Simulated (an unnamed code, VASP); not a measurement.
Two plane-wave programs on Hf5S3

```xyz
8
Lattice="7.0582 0.0000 0.0000 0.0000 7.0582 0.0000 0.0000 0.0000 4.6938" Properties=species:S:1:pos:R:3 pbc="T T T"
Hf    2.0511    2.0511    0.0000
Hf    5.0071    5.0071    0.0000
Hf    5.0071    2.0511    0.0000
Hf    2.0511    5.0071    0.0000
Hf    0.0000    0.0000    0.0000
S     0.0000    3.5291    0.0000
S     3.5291    0.0000    0.0000
S     0.0000    0.0000    2.3469
```

Alike in both runs: functional PBE; k mesh 3 × 3 × 3; occupations gaussian, width 0.2 eV; no spin polarisation.

The unnamed code relaxed the structure, and its values are those at the end. VASP's run is a single point on that final structure, the one shown.

|  | VASP | unnamed code |
| --- | --- | --- |
| version | VASP 6.6.1 | unnamed code |
| potentials or method | VASP PAW PBE potentials, release 64 (Hf_pv, S) | scalar-relativistic, plane waves, PAW |
| plane-wave cutoff (eV) | 500 | 420 |
| valence electrons in the cell | 68 | 148 |

|  | VASP | unnamed code | unnamed code less VASP |
| --- | --- | --- | --- |
| gap on the k mesh at the Fermi level (eV) | none | none | - |
| pressure (GPa) | -0.3 | -0.1 | +0.25 |
| rms of the force components (eV/Å) | 0.010 | 0.006 | -0.0040 |

A gap of «none» marks a metal or a gap that the smearing closes. VASP's potentials hold 68 valence electrons a cell and the unnamed code's 148, so a difference there can come from the potentials and not from the codes.

The k mesh is coarse, so the values compare programs but aren't converged. Neither program's run includes spin-orbit coupling.

Cost of the runs:

|  | unnamed code | VASP |
| --- | --- | --- |
| wall time | 201 s | not given |
| run on | 1 thread | 1 core |
| processor | AMD EPYC 7571 | Intel Xeon 8259CL |
| launch command | `dft run input.yaml --threads 1 --pin off --max-ram 2560MiB --backend cpu --events-out ev --progress --plain --runs-dir out` | `mpirun -np 1 vasp_std > vasp.out` |

Each time is that of a single run on a host shared with other jobs, which can slow it. The unnamed code's time covers its whole relaxation, of 7 steps. The unnamed code was a development build.
